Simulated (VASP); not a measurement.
# SrTiO3 (a cell with a defect) in VASP: further runs

The runs below take SrTiO3 (a cell with a defect) through single point, with PBEsol, r2SCAN.

Everything below comes from runs of VASP 6.6.1. Logs are shortened: lines on timing, memory, paths and dates and some standing lists are left out, and cuts for length are marked.

## (1) The cell of the first run

The cell holds a defect, 40 atoms: a = 7.783 Å, b = 7.783 Å, c = 7.783 Å, α = 90.00°, β = 90.00°, γ = 90.00°.

## (2) Single point, PBEsol

Input file INCAR:

```
ALGO     = Normal         # electronic algorithm
EDIFF    = 1E-6           # SCF threshold, eV
ENCUT    = 520            # plane-wave cutoff, eV
GGA      = PS             # functional
GGA_COMPAT= False        
ISIF     = 2              # what is computed and relaxed
ISMEAR   = -1             # smearing method
ISYM     = -1           
LASPH    = True           # aspherical terms in the spheres
LCHARG   = False          # write CHGCAR
LREAL    = Auto         
LWAVE    = False          # write WAVECAR
NBANDS   = 186            # bands
NELM     = 120            # most SCF steps
PREC     = Accurate       # precision mode
SIGMA    = 0.05           # smearing width, eV
```

Input file KPOINTS:

```
explicit points
1
Reciprocal
  0.25000000   0.25000000   0.25000000 1
```

Input file POSCAR:

```
SrTiO3
1.0
    7.7828210000      0.0000000000      0.0000000000
    0.0000000000      7.7828210000      0.0000000000
    0.0000000000      0.0000000000      7.7828210000
O Sr Ti
24 8 8
Direct
    0.1901000000      0.9883880000      0.1411460000
    0.1844600000      0.2632110000      0.9817760000
    0.2648140000      0.7019560000      0.9831160000
    0.2359310000      0.7894380000      0.4760910000
    0.8328400000      0.1921230000      0.9866020000
    0.7130010000      0.2603360000      0.4837300000
    0.7247930000      0.7512520000      0.9813650000
    0.7627680000      0.7361020000      0.4827380000
    0.9920130000      0.2634980000      0.2734950000
    0.9924650000      0.1850020000      0.7120740000
    0.9930820000      0.7253480000      0.2225900000
    0.9885770000      0.8341260000      0.7849720000
    0.4982330000      0.2356120000      0.1850460000
    0.5422020000      0.2705420000      0.8133640000
    0.4920150000      0.7623890000      0.2399480000
    0.4908470000      0.7137200000      0.7137180000
    0.2698310000      0.1609600000      0.4317410000
    0.2628610000      0.9940470000      0.7895600000
    0.2595790000      0.4913770000      0.2625530000
    0.1587480000      0.5444960000      0.7045340000
    0.7507710000      0.9938930000      0.2497380000
    0.7016330000      0.9920400000      0.7110500000
    0.7353560000      0.4921760000      0.2130940000
    0.7883140000      0.4989230000      0.7388580000
    0.9988780000      0.9978210000      0.4606710000
    0.9976230000      0.5140110000      0.9760220000
    0.9837940000      0.5100800000      0.4594670000
    0.5140950000      0.9988470000      0.9770620000
    0.5140150000      0.9855200000      0.4662490000
    0.5101180000      0.5146610000      0.9903060000
    0.5219090000      0.5208470000      0.4542500000
    0.2799670000      0.2829340000      0.6935030000
    0.2557620000      0.2536100000      0.2208670000
    0.0593030000      0.0595910000      0.9155220000
    0.2435120000      0.7582230000      0.2086540000
    0.2524540000      0.7546500000      0.7185210000
    0.7657030000      0.2442550000      0.2171460000
    0.7537630000      0.2567610000      0.7220510000
    0.7564370000      0.7576710000      0.2182290000
    0.7577850000      0.7668120000      0.7314890000
```

Potentials or basis: VASP PAW PBE potentials, release 64 (O, Sr_sv, Ti_sv).

Launch:

```console
cat potpaw_PBE.64/O/POTCAR potpaw_PBE.64/Sr_sv/POTCAR potpaw_PBE.64/Ti_sv/POTCAR > POTCAR
mpirun -np 1 vasp_std > vasp.out
```

OUTCAR:

```text
EDIFF = 1E-6
   ENCUT = 520
   GGA = PS
   ISIF = 2
   ISMEAR = -1
   ISYM = -1
   LASPH = True
   LREAL = Auto
   NELM = 120
   PREC = Accurate

 ion  position               nearest neighbor table
   1  0.190  0.988  0.141-  35 1.91  34 2.10  33 2.22  28 2.83  25 2.90
   2  0.184  0.263  0.982-  34 1.93  33 1.94  32 2.37  26 2.43  30 3.20  28 3.29
   3  0.265  0.702  0.983-  35 1.82  36 2.10  30 2.40  26 2.54  28 3.02
   4  0.236  0.789  0.476-  36 1.91  35 2.10  25 2.46  29 2.65  27 2.93  31 3.06
   5  0.833  0.192  0.987-  37 1.91  34 2.12  38 2.21  26 2.82  28 2.90
   6  0.713  0.260  0.484-  38 1.88  37 2.12  31 2.52  29 2.64  27 2.87  25 3.03
   7  0.725  0.751  0.981-  39 1.86  40 1.97  30 2.49  28 2.53  26 2.81
   8  0.763  0.736  0.483-  40 1.95  39 2.07  27 2.47  31 2.52  29 2.74  25 2.75
   9  0.992  0.263  0.273-  37 1.82  33 2.09  27 2.40  25 2.53  26 3.03
  10  0.992  0.185  0.712-  34 1.93  38 1.94  32 2.37  25 2.44  27 3.20  26 3.28
  11  0.993  0.725  0.223-  39 1.86  35 1.97  27 2.49  26 2.53  25 2.82
  12  0.989  0.834  0.785-  40 1.92  34 2.10  36 2.21  25 2.83  26 2.90
  13  0.498  0.236  0.185-  33 1.91  37 2.10  28 2.46  30 2.65  29 2.93  31 3.06
  14  0.542  0.271  0.813-  38 1.80  32 2.25  30 2.36  28 2.48  31 3.41  29 3.50
  15  0.492  0.762  0.240-  35 1.95  39 2.07  29 2.48  31 2.52  30 2.74  28 2.76
  16  0.491  0.714  0.714-  36 1.88  40 2.12  31 2.53  30 2.66  29 2.87  28 3.03
  17  0.270  0.161  0.432-  33 1.80  32 2.25  29 2.36  25 2.47  31 3.42  27 3.52
[... 11 lines left out ...]
  27  0.984  0.510  0.459-  20 2.36   9 2.40   8 2.47  11 2.49  19 2.64  24 2.66  23 2.73   6 2.87
                             4 2.93  10 3.20  39 3.22  37 3.27  38 3.36  40 3.40  35 3.41  32 3.43
  28  0.514  0.999  0.977-  18 2.44  13 2.46  14 2.48   7 2.53  22 2.53  15 2.76  21 2.81   1 2.83
                             5 2.90   3 3.02  16 3.03  40 3.24  39 3.26   2 3.29  37 3.31  35 3.35
  29  0.514  0.986  0.466-  17 2.36  22 2.40  15 2.48  21 2.50   6 2.64   4 2.65   8 2.74  16 2.87
                            13 2.93  18 3.19  39 3.23  40 3.28  36 3.35  35 3.40  37 3.41  32 3.44
  30  0.510  0.515  0.990-  14 2.36   3 2.40  23 2.47   7 2.49  13 2.65  16 2.66  15 2.74  19 2.89
                            24 2.92   2 3.20  39 3.22  35 3.28  33 3.36  37 3.39  40 3.41  32 3.43
  31  0.522  0.521  0.454-  23 2.52   8 2.52  15 2.52   6 2.52  16 2.53  19 2.54  24 3.04  13 3.06
                             4 3.06  39 3.18  32 3.23  14 3.41  37 3.41  40 3.42  17 3.42  35 3.43
  32  0.280  0.283  0.694-  20 2.25  14 2.25  17 2.25  10 2.37   2 2.37  18 2.37  34 2.99  31 3.23
                            27 3.43  30 3.43  29 3.44  26 3.59  25 3.60  28 3.62  36 3.68  33 3.69
  33  0.256  0.254  0.221-  17 1.80  19 1.88  13 1.91   2 1.94   9 2.09   1 2.22  30 3.36  25 3.38
                            28 3.40  26 3.43  27 3.45  31 3.45  29 3.47  32 3.69
  34  0.059  0.060  0.916-   2 1.93  10 1.93  18 1.93  12 2.10   1 2.10   5 2.12  32 2.99  26 3.60
                            28 3.60  25 3.60
  35  0.244  0.758  0.209-   3 1.82   1 1.91  15 1.95  11 1.97   4 2.10  19 2.12  26 3.25  30 3.28
                            25 3.31  28 3.35  29 3.40  27 3.41  31 3.43
  36  0.252  0.755  0.719-  20 1.79  16 1.88   4 1.91  18 1.95   3 2.10  12 2.21  29 3.35  26 3.38
                            25 3.39  28 3.44  31 3.46  30 3.46  27 3.47  32 3.68
  37  0.766  0.244  0.217-   9 1.82   5 1.91  23 1.94  21 1.97  13 2.10   6 2.12  25 3.25  27 3.27
                            28 3.31  26 3.34  30 3.39  31 3.41  29 3.41
  38  0.754  0.257  0.722-  14 1.80   6 1.88  24 1.91  10 1.94  22 2.10   5 2.21  27 3.36  28 3.38
                            26 3.39  31 3.44  25 3.44  29 3.45  30 3.46  32 3.70
[... 161 lines left out ...]
   GGA     = PS    functional components
   LHFCALC =     F    Hartree Fock is set to
   AEXX    =    0.0000 exact exchange contribution
   IVDW    =     0    specifies the selected vdW correction
   LEPSILON=     F    determine dielectric tensor
   LRPA    =     F    only Hartree local field effects (RPA)
 non-spin polarized calculation
  energy-cutoff  :      520.00
  volume of cell :      471.42
 maximum number of plane-waves:     12704
 NGX is ok and might be reduce to    60

 number of electron     320.0000023 magnetization

 Free energy of the ion-electron system (eV)
  ---------------------------------------------------
  ext. energy  EPLUGINS =         0.00000000
  ---------------------------------------------------
  free energy    TOTEN  =      -330.41262051 eV

  energy without entropy =     -330.41262051  energy(sigma->0) =     -330.41262051

 E-fermi :   4.8226     XC(G=0): -11.5443

 val. band max:        3.5644923671   @ k =   0.2500   0.2500   0.2500
 cond. band min:       6.4438976644   @ k =   0.2500   0.2500   0.2500
 fundamental gap:      2.8794052973
 Fermi energy:         4.8226050709

 k-point     1 :       0.2500    0.2500    0.2500
  band No.  band energies     occupation
      1     -52.7668      2.00000
      2     -52.2510      2.00000
      3     -52.1630      2.00000
      4     -52.1516      2.00000
      5     -52.1466      2.00000
      6     -51.7795      2.00000
[... 164 lines left out ...]
    171       7.4372      0.00000
    172       7.5404      0.00000
 [bands above 172 left out]

------------------------ aborting loop because EDIFF is reached ----------------------------------------

  FORCE on cell =-STRESS in cart. coord.  units (eV):
  Direction    XX          YY          ZZ          XY          YZ          ZX
  --------------------------------------------------------------------------------------
  -------------------------------------------------------------------------------------
  Total       18.5585688     18.8051670     18.5013741      0.4119108     -1.9684081     -1.9978695
  in kB       63.0730651     63.9111526     62.8786835      1.3999180     -6.6898226     -6.7899500
  external PRESSURE =      63.2876337 kB  Pullay stress =       0.0000000 kB

 VOLUME and BASIS-vectors are now :
 -----------------------------------------------------------------------------
  energy-cutoff  :      520.00
  volume of cell :      471.42
      direct lattice vectors                 reciprocal lattice vectors
     7.782821000  0.000000000  0.000000000     0.128488115  0.000000000  0.000000000
     0.000000000  7.782821000  0.000000000     0.000000000  0.128488115  0.000000000
     0.000000000  0.000000000  7.782821000     0.000000000  0.000000000  0.128488115

 POSITION                                       TOTAL-FORCE (eV/Angst)
 -----------------------------------------------------------------------------------
      1.47951      7.69245      1.09851        -0.003252      0.013955      0.009095
      1.43562      2.04852      7.64099         0.021874      0.000444      0.031886
      2.06100      5.46320      7.65142        -0.005030      0.028760     -0.065071
      1.83621      6.14405      3.70533        -0.001765     -0.031668     -0.030487
      6.48184      1.49526      7.67855        -0.002626     -0.006239     -0.036063
      5.54916      2.02615      3.76478        -0.004622     -0.002912     -0.038440
[... 32 lines left out ...]
      5.88721      5.89682      1.69844        -0.022039     -0.015177      0.030611
      5.89771      5.96796      5.69305         0.000493     -0.076001     -0.003558
 -----------------------------------------------------------------------------------
    total drift:                               -0.030643      0.003030     -0.014658

  FREE ENERGIE OF THE ION-ELECTRON SYSTEM (eV)
  ---------------------------------------------------
  free  energy   TOTEN  =      -330.4126205122 eV

  energy  without entropy=     -330.4126205122  energy(sigma->0) =     -330.41262051
```

stdout:

```text
POSCAR found type information on POSCAR O SrTi
 POSCAR found :  3 types and      40 ions
 scaLAPACK will be used
 -----------------------------------------------------------------------------
|                                                                             |
|                                                                             |
|     You enforced a specific xc type in the INCAR file but a different       |
|     I HOPE YOU KNOW WHAT YOU ARE DOING!                                     |
|                                                                             |
 -----------------------------------------------------------------------------

 LDA part: xc-table for (Slater+PW92), standard interpolation
 POSCAR, INCAR and KPOINTS ok, starting setup
 FFT: planning ... GRIDC
 FFT: planning ... GRID_SOFT
 FFT: planning ... GRID
 WAVECAR not read
 entering main loop
```

It took 3.8 min on 1 thread of Intel Xeon Platinum 8488C (Sapphire Rapids), shared host; peak memory 0.51 GiB.

What came out:

```
Free energy            : -330.4126 eV
Pressure               : 6.3 GPa
Largest force          : 0.081 eV/Å
Band gap on the k mesh : 2.88 eV
```

Forces on the atoms (eV/Å):
```
O   -0.003  0.014  0.009
O    0.022  0.000  0.032
O   -0.005  0.029 -0.065
O   -0.002 -0.032 -0.030
O   -0.003 -0.006 -0.036
O   -0.005 -0.003 -0.038
O    0.020  0.002 -0.031
O    0.001  0.023 -0.006
O    0.055  0.001 -0.024
O   -0.028  0.009 -0.012
O    0.025  0.016  0.002
O    0.018 -0.011  0.000
O    0.035  0.022  0.017
O    0.006 -0.013  0.008
O    0.015  0.012 -0.027
O    0.044 -0.007  0.018
O   -0.018 -0.020  0.001
O    0.017 -0.031 -0.024
O   -0.004  0.040  0.004
O   -0.022 -0.002  0.009
O    0.008  0.030 -0.015
O    0.017  0.065  0.014
O    0.014  0.015  0.001
O   -0.018  0.031 -0.022
Sr  -0.020 -0.019  0.008
Sr  -0.014  0.010  0.032
Sr  -0.002 -0.028  0.016
Sr  -0.005 -0.018  0.021
Sr  -0.014 -0.017  0.002
Sr  -0.010 -0.030  0.002
Sr  -0.037 -0.024  0.032
Sr   0.038  0.024 -0.036
Ti  -0.018 -0.002 -0.052
Ti  -0.043 -0.051  0.045
Ti  -0.001  0.007  0.078
Ti  -0.030  0.065  0.023
Ti  -0.061  0.008 -0.005
Ti   0.051 -0.020  0.023
Ti  -0.022 -0.015  0.031
Ti   0.000 -0.076 -0.004
```

Caveat: the PAW data sets were made with another functional, which shifts forces and pressure a little.

## (3) Single point, r2SCAN

POSCAR is that of step 2.

Input file INCAR.step1:

```
  ALGO = Normal
  EDIFF = 1E-5
  ENCUT = 580
  GGA = PE
  GGA_COMPAT = F
  ISMEAR = -1
  ISYM = -1
  LASPH = T
  LCHARG = F
  LREAL = Auto
  LWAVE = T
  NBANDS = 186
  NELM = 120
  PREC = Accurate
  SIGMA = 0.05
```

Input file INCAR.step2:

```
  ALGO = Normal
  EDIFF = 1E-6
  ENCUT = 580
  GGA_COMPAT = F
  ISIF = 2
  ISMEAR = -1
  ISTART = 1
  ISYM = -1
  LASPH = T
  LCHARG = F
  LMIXTAU = T
  LREAL = Auto
  LWAVE = F
  METAGGA = R2SCAN
  NBANDS = 186
  NELM = 120
  PREC = Accurate
  SIGMA = 0.05
```

KPOINTS is that of step 2.

Potentials or basis: VASP PAW PBE potentials, release 64 (O, Sr_sv, Ti_sv).

Launch:

```console
cat potpaw_PBE.64/O/POTCAR potpaw_PBE.64/Sr_sv/POTCAR potpaw_PBE.64/Ti_sv/POTCAR > POTCAR
cp INCAR.step1 INCAR
mpirun -np 1 vasp_std > vasp.out
cp INCAR.step2 INCAR
mpirun -np 1 vasp_std > vasp.out
```

OUTCAR:

```text
EDIFF = 1E-6
   ENCUT = 580
   ISIF = 2
   ISMEAR = -1
   ISTART = 1
   ISYM = -1
   LASPH = T
   LREAL = Auto
   METAGGA = R2SCAN
   NELM = 120
   PREC = Accurate

 ion  position               nearest neighbor table
   1  0.190  0.988  0.141-  35 1.91  34 2.10  33 2.22  28 2.83  25 2.90
   2  0.184  0.263  0.982-  34 1.93  33 1.94  32 2.37  26 2.43  30 3.20  28 3.29
   3  0.265  0.702  0.983-  35 1.82  36 2.10  30 2.40  26 2.54  28 3.02
   4  0.236  0.789  0.476-  36 1.91  35 2.10  25 2.46  29 2.65  27 2.93  31 3.06
   5  0.833  0.192  0.987-  37 1.91  34 2.12  38 2.21  26 2.82  28 2.90
   6  0.713  0.260  0.484-  38 1.88  37 2.12  31 2.52  29 2.64  27 2.87  25 3.03
   7  0.725  0.751  0.981-  39 1.86  40 1.97  30 2.49  28 2.53  26 2.81
   8  0.763  0.736  0.483-  40 1.95  39 2.07  27 2.47  31 2.52  29 2.74  25 2.75
   9  0.992  0.263  0.273-  37 1.82  33 2.09  27 2.40  25 2.53  26 3.03
  10  0.992  0.185  0.712-  34 1.93  38 1.94  32 2.37  25 2.44  27 3.20  26 3.28
  11  0.993  0.725  0.223-  39 1.86  35 1.97  27 2.49  26 2.53  25 2.82
  12  0.989  0.834  0.785-  40 1.92  34 2.10  36 2.21  25 2.83  26 2.90
  13  0.498  0.236  0.185-  33 1.91  37 2.10  28 2.46  30 2.65  29 2.93  31 3.06
  14  0.542  0.271  0.813-  38 1.80  32 2.25  30 2.36  28 2.48  31 3.41  29 3.50
[... 235 lines left out ...]
      5     -54.8041      2.00000
      6     -54.3904      2.00000
[... 164 lines left out ...]
    171       7.6677      0.00000
    172       7.7720      0.00000
 [bands above 172 left out]

------------------------ aborting loop because EDIFF is reached ----------------------------------------

  FORCE on cell =-STRESS in cart. coord.  units (eV):
  Direction    XX          YY          ZZ          XY          YZ          ZX
  --------------------------------------------------------------------------------------
  -------------------------------------------------------------------------------------
  Total       27.4961105     27.8077405     27.3926335      0.3587914     -1.6995514     -1.7365475
  in kB       93.4481527     94.5072569     93.0964764      1.2193867     -5.7760876     -5.9018224
  external PRESSURE =      93.6839620 kB  Pullay stress =       0.0000000 kB

 VOLUME and BASIS-vectors are now :
 -----------------------------------------------------------------------------
  energy-cutoff  :      580.00
  volume of cell :      471.42
      direct lattice vectors                 reciprocal lattice vectors
     7.782821000  0.000000000  0.000000000     0.128488115  0.000000000  0.000000000
     0.000000000  7.782821000  0.000000000     0.000000000  0.128488115  0.000000000
     0.000000000  0.000000000  7.782821000     0.000000000  0.000000000  0.128488115

 POSITION                                       TOTAL-FORCE (eV/Angst)
 -----------------------------------------------------------------------------------
      1.47951      7.69245      1.09851         0.008336      0.053556      0.047044
      1.43562      2.04852      7.64099         0.090753      0.047626      0.076234
      2.06100      5.46320      7.65142        -0.015086      0.036832     -0.105073
      1.83621      6.14405      3.70533         0.013550     -0.050533     -0.067123
      6.48184      1.49526      7.67855        -0.040857     -0.004166     -0.065390
      5.54916      2.02615      3.76478        -0.007102      0.002143     -0.074636
[... 32 lines left out ...]
      5.88721      5.89682      1.69844        -0.019236     -0.005991      0.019014
      5.89771      5.96796      5.69305        -0.030667     -0.130575      0.040107
 -----------------------------------------------------------------------------------
    total drift:                               -0.001557     -0.001190     -0.005561

  FREE ENERGIE OF THE ION-ELECTRON SYSTEM (eV)
  ---------------------------------------------------
  free  energy   TOTEN  =      -500.0293042884 eV

  energy  without entropy=     -500.0293042884  energy(sigma->0) =     -500.02930429
```

OSZICAR.step1:

```text
N       E                     dE             d eps       ncg     rms          rms(c)
DAV:   1     0.480523854878E+04    0.48052E+04   -0.16944E+05   372   0.206E+03
DAV:   2     0.645552003850E+03   -0.41597E+04   -0.39627E+04   372   0.606E+02
DAV:   3    -0.318063147482E+03   -0.96362E+03   -0.93555E+03   444   0.253E+02
DAV:   4    -0.394329166794E+03   -0.76266E+02   -0.75936E+02   480   0.781E+01
DAV:   5    -0.400746018482E+03   -0.64169E+01   -0.64125E+01   624   0.180E+01    0.901E+01
DAV:   6    -0.312315025117E+03    0.88431E+02   -0.53574E+02   568   0.851E+01    0.606E+01
DAV:   7    -0.315252372973E+03   -0.29373E+01   -0.10669E+02   528   0.301E+01    0.391E+01
DAV:   8    -0.317289137639E+03   -0.20368E+01   -0.32593E+01   536   0.244E+01    0.175E+01
DAV:   9    -0.314491007513E+03    0.27981E+01   -0.15786E+01   536   0.161E+01    0.350E+00
DAV:  10    -0.314474427930E+03    0.16580E-01   -0.97773E-01   552   0.454E+00    0.189E+00
DAV:  11    -0.314520938910E+03   -0.46511E-01   -0.43502E-01   440   0.176E+00    0.144E+00
DAV:  12    -0.314497683597E+03    0.23255E-01   -0.13446E-01   504   0.136E+00    0.426E-01
DAV:  13    -0.314499060159E+03   -0.13766E-02   -0.17157E-02   560   0.404E-01    0.275E-01
DAV:  14    -0.314499820391E+03   -0.76023E-03   -0.44764E-03   552   0.244E-01    0.243E-01
DAV:  15    -0.314499366950E+03    0.45344E-03   -0.20259E-03   528   0.200E-01    0.803E-02
DAV:  16    -0.314499334465E+03    0.32484E-04   -0.93039E-04   544   0.100E-01    0.503E-02
DAV:  17    -0.314499324557E+03    0.99078E-05   -0.22220E-04   488   0.560E-02    0.146E-02
DAV:  18    -0.314499324939E+03   -0.38168E-06   -0.14353E-05   232   0.157E-02
   1 F= -.31449932E+03 E0= -.31449932E+03  d E =-.266400E-11
```

Wall time 11 min (1 thread of Intel Xeon Platinum 8488C (Sapphire Rapids), shared host); peak memory 0.68 GiB.

What came out:

| Quantity | Value |
| --- | --- |
| Free energy | -500.0293 eV |
| Pressure | 9.4 GPa |
| Largest force | 0.230 eV/Å |
| Band gap on the k mesh | 3.27 eV |

Forces in eV/Å, atoms in the order of the input:
```
O    0.008  0.054  0.047
O    0.091  0.048  0.076
O   -0.015  0.037 -0.105
O    0.014 -0.051 -0.067
O   -0.041 -0.004 -0.065
O   -0.007  0.002 -0.075
O    0.049  0.029 -0.047
O    0.017  0.078 -0.023
O    0.070 -0.009 -0.045
O   -0.068  0.080 -0.053
O    0.040  0.046 -0.011
O    0.041 -0.046 -0.004
O    0.071  0.043  0.051
O    0.073 -0.011 -0.068
O    0.033  0.023 -0.076
O    0.075 -0.016  0.017
O   -0.005  0.055 -0.062
O    0.049 -0.079 -0.085
O    0.006  0.075 -0.004
O    0.051  0.057  0.010
O    0.029  0.045 -0.052
O    0.038  0.102  0.025
O    0.068  0.033 -0.023
O   -0.040  0.070 -0.039
Sr  -0.056 -0.036  0.016
Sr  -0.040  0.010  0.065
Sr   0.035 -0.084  0.072
Sr  -0.023 -0.048  0.039
Sr  -0.063  0.007  0.049
Sr  -0.073 -0.079 -0.034
Sr  -0.150 -0.116  0.130
Sr   0.130  0.111 -0.132
Ti  -0.110 -0.112 -0.065
Ti  -0.065 -0.076  0.072
Ti  -0.034 -0.027  0.127
Ti  -0.110  0.094  0.122
Ti  -0.097 -0.052  0.039
Ti   0.059 -0.118  0.120
Ti  -0.019 -0.006  0.019
Ti  -0.031 -0.131  0.040
```

Caveat: the PAW data sets were made with another functional, which shifts forces and pressure a little.
